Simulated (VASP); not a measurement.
# V (Im-3m) in VASP: single point with PBE

Aim: the single point of V with PBE.

Everything below comes from runs of VASP 6.6.1. Logs are shortened: lines on timing, memory, paths and dates and some standing lists are left out, and cuts for length are marked.

### Step 1. The cell of the first run

It takes space group Im-3m (No. 229, cubic). The conventional cell has a = 2.999 Å, b = 2.999 Å, c = 2.999 Å, α = 90.00°, β = 90.00°, γ = 90.00°. Within 3.4 Å of V (site symmetry m-3m) lie 14 V at 2.60 to 3.00 Å.

### Step 2. Single point, PBE (13.49 Å³/atom)

File INCAR:

```
SYSTEM = V
PREC = Accurate
ENCUT = 500
EDIFF = 1E-6
ISMEAR = -1
SIGMA = 0.1
LREAL = .FALSE.
LASPH = .TRUE.
NELM = 120
ALGO = Normal
ISIF = 2
LWAVE = .FALSE.
LCHARG = .TRUE.
GGA = PE
LELF = .TRUE.
LVHAR = .TRUE.
NBANDS = 12
GGA_COMPAT = .FALSE.
```

File KPOINTS:

```
Automatic mesh
0
G
  18 18 18
  0 0 0
```

File POSCAR:

```
V
1.0
   -1.4996843040      1.4996843040      1.4996843040
    1.4996843040     -1.4996843040      1.4996843040
    1.4996843040      1.4996843040     -1.4996843040
V
1
Direct
    0.0000000000      0.0000000000      0.0000000000
```

Potentials or basis: VASP PAW PBE potentials, release 64 (V_sv).

The run is started by

```sh
cat potpaw_PBE.64/V_sv/POTCAR > POTCAR
mpirun -np 1 vasp_std > vasp.out
```

OUTCAR:

```text
SYSTEM = V
   PREC = Accurate
   ENCUT = 500
   EDIFF = 1E-6
   ISMEAR = -1
   LREAL = .FALSE.
   LASPH = .TRUE.
   NELM = 120
   ISIF = 2
   GGA = PE

 ion  position               nearest neighbor table
   1  0.000  0.000  0.000-

  LATTYP: Found a body centered cubic cell.
 ALAT       =     2.9993686080

  Lattice vectors:

 A1 = (  -1.4996843040,   1.4996843040,   1.4996843040)
 A2 = (   1.4996843040,  -1.4996843040,   1.4996843040)
 A3 = (   1.4996843040,   1.4996843040,  -1.4996843040)

Analysis of symmetry for initial positions (statically):
=====================================================================
 Subroutine PRICEL returns:
 Original cell was already a primitive cell.

 Routine SETGRP: Setting up the symmetry group for a
 body centered cubic supercell.

 Subroutine GETGRP returns: Found 48 space group operations
 (whereof 48 operations were pure point group operations)
 out of a pool of 48 trial point group operations.

The static configuration has the point symmetry O_h .

Analysis of symmetry for dynamics (positions and initial velocities):
=====================================================================
 Subroutine PRICEL returns:
 Original cell was already a primitive cell.

 Routine SETGRP: Setting up the symmetry group for a
 body centered cubic supercell.

 Subroutine GETGRP returns: Found 48 space group operations
 (whereof 48 operations were pure point group operations)
 out of a pool of 48 trial point group operations.

The dynamic configuration has the point symmetry O_h .

 Subroutine INISYM returns: Found 48 space group operations
 (whereof 48 operations are pure point group operations),
 and found     1 'primitive' translations

----------------------------------------------------------------------------------------

                                     Primitive cell

  volume of cell :      13.4915

  direct lattice vectors                    reciprocal lattice vectors
    -1.499684304  1.499684304  1.499684304     0.000000000  0.333403503  0.333403503
     1.499684304 -1.499684304  1.499684304     0.333403503  0.000000000  0.333403503
     1.499684304  1.499684304 -1.499684304     0.333403503  0.333403503  0.000000000

  length of vectors
     2.597529410  2.597529410  2.597529410     0.471503755  0.471503755  0.471503755

  position of ions in fractional coordinates (direct lattice)
     0.000000000  0.000000000  0.000000000

  ion indices of the primitive-cell ions
   primitive index   ion index
                 1           1

----------------------------------------------------------------------------------------

 KPOINTS: Automatic mesh

Automatic generation of k-mesh.
 Grid dimensions read from file:
 generate k-points for:   18   18   18

 Generating k-lattice:

  Cartesian coordinates                     Fractional coordinates (reciprocal lattice)
     0.000000000  0.018522417  0.018522417     0.055555556  0.000000000  0.000000000
     0.018522417  0.000000000  0.018522417     0.000000000  0.055555556  0.000000000
     0.018522417  0.018522417  0.000000000     0.000000000  0.000000000  0.055555556

  Length of vectors
     0.026194653  0.026194653  0.026194653

  Shift w.r.t. Gamma in fractional coordinates (k-lattice)
     0.000000000  0.000000000  0.000000000

 Subroutine IBZKPT returns following result:
 ===========================================

 Found    195 irreducible k-points:

 Following reciprocal coordinates:
            Coordinates               Weight
  0.000000  0.000000  0.000000      1.000000
  0.055556  0.000000  0.000000     12.000000
  0.111111  0.000000  0.000000     12.000000
  0.166667  0.000000  0.000000     12.000000
  0.222222  0.000000  0.000000     12.000000
  0.277778  0.000000  0.000000     12.000000
[... 16 lines left out ...]
  0.333333  0.111111  0.000000     48.000000
  0.388889  0.111111  0.000000     48.000000
 [... further k-points ...]
   k-points           NKPTS =    195   k-points in BZ     NKDIM =    195   number of bands    NBANDS=     12
   number of dos      NEDOS =    301   number of ions     NIONS =      1
   total plane-waves  NPLWV =   8000
   dimension x,y,z NGX =    20 NGY =   20 NGZ =   20
   dimension x,y,z NGXF=    40 NGYF=   40 NGZF=   40
   ions per type =               1
   NGX,Y,Z   is equivalent  to a cutoff of  12.80, 12.80, 12.80 a.u.
   NGXF,Y,Z  is equivalent  to a cutoff of  25.60, 25.60, 25.60 a.u.
 SYSTEM =  V
   PREC   = accura    normal or accurate (medium, high low for compatibility)
   ISTART =      0    job   : 0-new  1-cont  2-samecut
   ICHARG =      2    charge: 1-file 2-atom 10-const
   ISPIN  =      1    spin polarized calculation?
   LNONCOLLINEAR =      F non collinear calculations
   LSORBIT =      F    spin-orbit coupling
   LASPH  =      T    aspherical Exc in radial PAW
   ENCUT  =  500.0 eV  36.75 Ry    6.06 a.u.   4.74  4.74  4.74*2*pi/ulx,y,z
   NELM   =    120;   NELMIN=  2; NELMDL= -5     # of ELM steps
   EDIFF  = 0.1E-05   stopping-criterion for ELM
   LREAL  =      F    real-space projection
   EDIFFG = 0.1E-04   stopping-criterion for IOM
   NSW    =      0    number of steps for IOM
   IBRION =     -1    ionic relax: 0-MD 1-quasi-New 2-CG
   NFREE  =      0    steps in history (QN), initial steepest desc. (CG)
   ISIF   =      2    stress and relaxation
   ISYM   =      2    0-nonsym 1-usesym 2-fastsym
   POTIM  = 0.5000    time-step for ionic-motion
   TEBEG  =    0.0;   TEEND  =   0.0 temperature during run
   PSTRESS=    0.0 pullay stress
   NELECT =      13.0000    total number of electrons
   NUPDOWN=      -1.0000    fix difference up-down
   EMIN   =  10.00;   EMAX   =-10.00  energy-range for DOS
   EFERMI =   0.00;   METHOD = LEGACY
   ISMEAR =    -1;   SIGMA  =   0.10  broadening in eV -4-tet -1-fermi 0-gaus
   EFERMI_NEDOS =   21; number of points for ismear=-14 and -15
   IALGO  =     38    algorithm
   IMIX   =      4    mixing-type and parameters
     AMIX     =   0.40;   BMIX     =  1.00
     AMIX_MAG =   1.60;   BMIX_MAG =  1.00
  volume/ion in A,a.u.               =      13.49        91.04
  Fermi-wavevector in a.u.,A,eV,Ry     =   1.616973  3.055636 35.573816  2.614602
  Thomas-Fermi vector in A             =   2.711473
   LORBIT       =      0    0 simple, 1 ext, 2 COOP (PROOUT), +10 PAW based schemes
   GGA     = PE    functional components
   LHFCALC =     F    Hartree Fock is set to
   AEXX    =    0.0000 exact exchange contribution
   IVDW    =     0    specifies the selected vdW correction
   LEPSILON=     F    determine dielectric tensor
   LRPA    =     F    only Hartree local field effects (RPA)
 non-spin polarized calculation
  energy-cutoff  :      500.00
  volume of cell :       13.49
 maximum number of plane-waves:       370
   NGX =  9   NGY =  9   NGZ =  9

 number of electron      12.9999990 magnetization

 Free energy of the ion-electron system (eV)
  ---------------------------------------------------
  ext. energy  EPLUGINS =         0.00000000
  ---------------------------------------------------
  free energy    TOTEN  =        -9.02098011 eV

  energy without entropy =       -8.96400133  energy(sigma->0) =       -8.99249072

 E-fermi :   9.7091     XC(G=0): -12.8949

 val. band max:        9.6992989165   @ k =  -0.3333   0.3333   0.0556
 cond. band min:       9.7093856339   @ k =   0.1111   0.1111   0.0000
 fundamental gap:      0.0100867174
 Fermi energy:         9.7091494332

 k-point     1 :       0.0000    0.0000    0.0000
  band No.  band energies     occupation
      1     -54.0258      2.00000
      2     -27.3296      2.00000
      3     -27.3296      2.00000
      4     -27.3296      2.00000
      5       3.1043      2.00000
      6      10.1043      0.03772
      7      10.1043      0.03772
      8      10.1043      0.03772
      9      12.1106      0.00000
     10      12.1106      0.00000
     11      30.1609      0.00000
     12      30.1609      0.00000

 k-point     2 :       0.0556    0.0000    0.0000
  band No.  band energies     occupation
      1     -54.0201      2.00000
      2     -27.3580      2.00000
      3     -27.3384      2.00000
      4     -27.3300      2.00000
      5       3.2291      2.00000
      6      10.0510      0.06344
      7      10.0933      0.04200
      8      10.1931      0.01570
      9      12.0484      0.00000
     10      12.1139      0.00000
     11      29.9381      0.00000
     12      30.1440      0.00000

 k-point     3 :       0.1111    0.0000    0.0000
  band No.  band energies     occupation
      1     -54.0032      2.00000
      2     -27.4388      2.00000
      3     -27.3631      2.00000
      4     -27.3306      2.00000
      5       3.5935      2.00000
      6       9.9005      0.25725
      7      10.0435      0.06825
      8      10.4539      0.00116
      9      11.9044      0.00000
     10      12.1260      0.00000
     11      29.2662      0.00000
     12      29.9969      0.00000

 k-point     4 :       0.1667    0.0000    0.0000
  band No.  band energies     occupation
      1     -53.9773      2.00000
      2     -27.5612      2.00000
      3     -27.4008      2.00000
      4     -27.3315      2.00000
      5       4.1642      2.00000
      6       9.6778      1.15541
      7       9.9211      0.21438
      8      10.8701      0.00002
      9      11.7805      0.00000
     10      12.1514      0.00000
     11      28.1446      0.00000
     12      29.5266      0.00000

 k-point     5 :       0.2222    0.0000    0.0000
  band No.  band energies     occupation
      1     -53.9454      2.00000
      2     -27.7092      2.00000
      3     -27.4467      2.00000
      4     -27.3326      2.00000
      5       4.8753      2.00000
      6       9.4167      1.89808
      7       9.7439      0.82797
      8      11.4120      0.00000
      9      11.7573      0.00000
     10      12.1943      0.00000
     11      26.6381      0.00000
     12      28.7173      0.00000
[... 228 lines left out ...]
      1     -53.9008      2.00000
      2     -27.8848      2.00000
      3     -27.5041      2.00000
      4     -27.3684      2.00000
      5       5.9089      2.00000
      6       9.1322      1.99377
      7       9.3766      1.93056
      8      11.6678      0.00000
      9      12.3425      0.00000
     10      12.4846      0.00000
     11      25.0021      0.00000
     12      26.9149      0.00000

 k-point    22 :       0.2778    0.1111    0.0000
  band No.  band energies     occupation
      1     -53.8705      2.00000
      2     -28.0064      2.00000
      3     -27.5587      2.00000
      4     -27.3711      2.00000
      5       6.4798      2.00000
      6       8.9081      1.99934
      7       9.4557      1.85310
      8      11.8052      0.00000
      9      12.4646      0.00000
     10      13.1469      0.00000
     11      23.2279      0.00000
     12      26.1431      0.00000

 k-point    23 :       0.3333    0.1111    0.0000
  band No.  band energies     occupation
      1     -53.8457      2.00000
      2     -28.1040      2.00000
      3     -27.6038      2.00000
      4     -27.3730      2.00000
      5       6.7533      2.00000
      6       8.7441      1.99987
      7       9.8259      0.47464
      8      11.9529      0.00000
      9      12.5554      0.00000
     10      13.8274      0.00000
     11      21.5726      0.00000
     12      25.5293      0.00000

 k-point    24 :       0.3889    0.1111    0.0000
  band No.  band energies     occupation
      1     -53.8295      2.00000
      2     -28.1670      2.00000
      3     -27.6334      2.00000
      4     -27.3741      2.00000
      5       6.8144      2.00000
      6       8.6423      1.99995
      7      10.2693      0.00736
      8      12.0355      0.00000
      9      12.6751      0.00000
     10      14.3826      0.00000
     11      20.3014      0.00000
     12      25.1296      0.00000

 [... further k-points ...]

------------------------ aborting loop because EDIFF is reached ----------------------------------------

  FORCE on cell =-STRESS in cart. coord.  units (eV):
  Direction    XX          YY          ZZ          XY          YZ          ZX
  --------------------------------------------------------------------------------------
  -------------------------------------------------------------------------------------
  Total       -0.0057742     -0.0057742     -0.0057742      0.0000000     -0.0000000      0.0000000
  in kB       -0.6857160     -0.6857160     -0.6857160      0.0000000     -0.0000000      0.0000000
  external PRESSURE =      -0.6857160 kB  Pullay stress =       0.0000000 kB

 VOLUME and BASIS-vectors are now :
 -----------------------------------------------------------------------------
  energy-cutoff  :      500.00
  volume of cell :       13.49
      direct lattice vectors                 reciprocal lattice vectors
    -1.499684304  1.499684304  1.499684304     0.000000000  0.333403503  0.333403503
     1.499684304 -1.499684304  1.499684304     0.333403503  0.000000000  0.333403503
     1.499684304  1.499684304 -1.499684304     0.333403503  0.333403503  0.000000000

 POSITION                                       TOTAL-FORCE (eV/Angst)
 -----------------------------------------------------------------------------------
      0.00000      0.00000      0.00000        -0.000000     -0.000000      0.000000
 -----------------------------------------------------------------------------------
    total drift:                                0.000000     -0.000000      0.000000

  FREE ENERGIE OF THE ION-ELECTRON SYSTEM (eV)
  ---------------------------------------------------
  free  energy   TOTEN  =        -9.0209801100 eV

  energy  without entropy=       -8.9640013322  energy(sigma->0) =       -8.99249072
```

Run time: 26 s. Hardware: 1 thread of Intel Xeon 8481C, shared host; peak memory 0.15 GiB.

What came out:

* Free energy: -9.0210 eV
* Pressure: -0.1 GPa
* Band gap on the k mesh: zero (an odd number of electrons rules out a gap without spin polarisation)

Levels at points of the mesh, in eV from the Fermi level:
```
           k point  band 3  band 4  band 5  band 6  band 7  band 8  band 9  band 10  band 11  band 12
(0.00, 0.00, 0.00)  -37.04  -37.04   -6.60    0.40    0.40    0.40    2.40     2.40    20.45    20.45
(0.50, 0.00, 0.00)  -37.32  -37.05   -3.19   -1.14    1.61    2.40    2.76     4.09    10.13    15.85
(0.50, 0.50, 0.50)  -37.65  -37.65   -3.00   -3.00    3.70    3.70    3.70    10.17    10.17    10.17
```
